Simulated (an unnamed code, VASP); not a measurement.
# One calculation of C, two programs

Contents of INCAR:

```
ALGO     = Normal         # electronic algorithm
EDIFF    = 1E-6           # SCF threshold, eV
ENCUT    = 520            # plane-wave cutoff, eV
GGA      = CA             # functional
ISIF     = 2              # what is computed and relaxed
ISMEAR   = 0              # smearing method
LASPH    = True           # aspherical terms in the spheres
LCHARG   = False          # write CHGCAR
LREAL    = False          # projectors in reciprocal space
LWAVE    = False          # write WAVECAR
NBANDS   = 26             # bands
NELM     = 60             # most SCF steps
PREC     = Accurate       # precision mode
SIGMA    = 0.05           # smearing width, eV
```

The input KPOINTS:

```
k-points
0
Gamma
  12 12 4
```

POSCAR

```
C
1.0
    2.4606208111      0.0000000000      0.0000000000
   -1.2303104055      2.1309601315      0.0000000000
    0.0000000000      0.0000000000      8.4056584863
C
8
Direct
    0.0000000000      0.0000000000      0.0943974049
    0.0000000000      0.0000000000      0.5943974049
    0.0000000000      0.0000000000      0.4056025951
    0.0000000000      0.0000000000      0.9056025951
    0.3333333333      0.6666666667      0.1544085368
    0.6666666667      0.3333333333      0.6544085368
    0.3333333333      0.6666666667      0.3455914632
    0.6666666667      0.3333333333      0.8455914632
```

Input for the unnamed code:

```yaml
crystal:
  lattice:
    - [2.4606208111, 0.0, 0.0]
    - [-1.2303104055, 2.1309601315, 0.0]
    - [0.0, 0.0, 8.4056584863]
  atoms:
    - { symbol: C, position: [0.0, 0.0, 0.0943974049] }
    - { symbol: C, position: [0.0, 0.0, 0.5943974049] }
    - { symbol: C, position: [0.0, 0.0, 0.4056025951] }
    - { symbol: C, position: [0.0, 0.0, 0.9056025951] }
    - { symbol: C, position: [0.3333333333, 0.6666666667, 0.1544085368] }
    - { symbol: C, position: [0.6666666667, 0.3333333333, 0.6544085368] }
    - { symbol: C, position: [0.3333333333, 0.6666666667, 0.3455914632] }
    - { symbol: C, position: [0.6666666667, 0.3333333333, 0.8455914632] }
basis:
  ecutwfc: 520.0
kpoints:
  mp_grid: { grid: [12, 12, 4] }
hamiltonian:
  xc: lda
  pseudopotentials: { kind: paw, paw: { folder: soft_1 } }
scf:
  occupations: { method: gaussian, width: 0.05 }
output:
  forces: true
  stress: true
  eigenvalues: true
  write_density: true
  write_potential: true
  elf: true
  volumetric_format: npy
```

Change from the starting cell: mode 21 frozen in at +0.012 Å, strain +e along z and -e/2 along x and y +0.0233.

Alike in both runs: task single point; functional LDA; k mesh 12 × 12 × 4; occupations gaussian, width 0.05 eV; no spin polarisation.

```csv
,VASP,unnamed code
version,VASP 6.6.1,unnamed code
potentials or method,"VASP PAW LDA potentials, release 64 (C), cutoff 520 eV","scalar-relativistic, plane waves, PAW"
valence electrons in the cell,32,32
```

The unnamed code gave:

```
gap on the k mesh at the Fermi level (eV)                     : 4.16
least direct gap on the mesh (eV)                             : 4.16
pressure (GPa)                                                : 1.8
traceless stress, the component that is largest in VASP (GPa) : -28.60
rms of the force components (eV/Å)                            : 0.443
```

Q: Which values does VASP return?

A: gap on the k mesh at the Fermi level (eV): 4.16; least direct gap on the mesh (eV): 4.16; pressure (GPa): 3.6; traceless stress, the component that is largest in VASP (GPa): -28.87; rms of the force components (eV/Å): 0.455.

LDA's correlation is that of Perdew and Zunger in VASP and of Perdew and Wang (1992) in the unnamed code. Atom by atom the forces differ by 0.011 eV/Å (rms over components).

Run times:

- unnamed code: 5.3 s of wall time on 2 threads of an Arm Neoverse N1, started by `dft run input.yaml --threads 2 --pin off --max-ram 4096MiB --backend cpu --events-out ev --progress --plain --runs-dir out`.

Each time is that of a single run on a shared host, so it is rough. A run may also have computed things that aren't shown. The unnamed code was a development build.
